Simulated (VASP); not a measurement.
A run of VASP 6.6.1:

Contents of INCAR:

```
ALGO = Normal
EDIFF = 1E-6
ENCUT = 600
GGA = PS
GGA_COMPAT = F
ISIF = 2
ISMEAR = 1
LASPH = T
LCHARG = T
LELF = T
LREAL = F
LVHAR = T
LWAVE = F
NBANDS = 24
NELM = 120
PREC = Accurate
SIGMA = 0.001
```

KPOINTS

```
k-points
0
Gamma
  6 6 4
```

POSCAR

```
YN
1.0
    4.0188710598      0.0000000000      0.0000000000
   -2.0094355299      3.4804444323      0.0000000000
    0.0000000000      0.0000000000      4.9042747438
Y N
2 2
Direct
    0.3333333333      0.6666666667      0.2500000000
    0.6666666667      0.3333333333      0.7500000000
    0.6666666667      0.3333333333      0.2500000000
    0.3333333333      0.6666666667      0.7500000000
```

Potentials or basis: VASP PAW PBE potentials, release 64 (Y_sv, N).

Launch:

```bash
$ cat potpaw_PBE.64/Y_sv/POTCAR potpaw_PBE.64/N/POTCAR > POTCAR
$ mpirun -np 1 vasp_std > vasp.out
```

Hardware: 1 thread of AMD EPYC 7R43 64-Core Processor (Zen 3), on a shared host.

Q: Estimate the wall time of this run.

A: It took 43 s on 1 thread of AMD EPYC 7R43 64-Core Processor (Zen 3), with other jobs on the host, peak memory 0.19 GiB. Counts: scf iterations 14, k points 21.
